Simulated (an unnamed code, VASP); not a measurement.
# MoH3: VASP beside the unnamed code

```
H Mo
1.0
     3.68897    0.00000    0.00000
    -1.84449    3.19475    0.00000
     0.00000    0.00000    3.75356
H Mo
3 1
Direct
  0.33333 0.66667 0.63974
  0.66667 0.33333 0.36026
  0.00000 0.00000 0.50000
  0.00000 0.00000 0.00000
```

Alike in both runs: task relaxation of cell and atoms; functional PBE; k mesh 6 × 6 × 4; occupations gaussian, width 0.1 eV; no spin polarisation.

|  | VASP | unnamed code |
| --- | --- | --- |
| version | VASP 6.6.1 | unnamed code |
| potentials or method | VASP PAW PBE potentials, release 64 (H, Mo_sv), cutoff 600 eV | scalar-relativistic, plane waves, PAW |
| valence electrons in the cell | 17 | 17 |

|  | VASP | unnamed code | unnamed code less VASP |
| --- | --- | --- | --- |
| gap on the k mesh at the Fermi level, each at its own relaxed structure (eV) | none | none | - |
| relaxed volume (Å³/atom) | 7.06 | 7.06 | +0.002 |
| relaxed length of the cell vector where the two differ most in proportion (Å) | 3.788 | 3.772 | -0.0160 |

A gap of «none» marks a metal or a gap that the smearing closes.

The k mesh is coarse, so the values compare programs but aren't converged. Noted on VASP's run: the volume moved by over 15 %.

Run times:

|  | VASP | unnamed code |
| --- | --- | --- |
| wall time | not given | 4.6 s |
| run on | 1 core | 1 thread |
| processor | Intel Xeon 8259CL | AMD EPYC 9R14 (Zen 4) |
| launch command | `mpirun -np 1 vasp_std > vasp.out` | `dft run input.yaml --threads 1 --pin off --max-ram 2560MiB --backend cpu --events-out ev --progress --plain --runs-dir out` |

Each time is that of a single run on a host shared with other jobs, which can slow it. The unnamed code's time covers its whole relaxation, of 8 steps. The unnamed code was a development build.
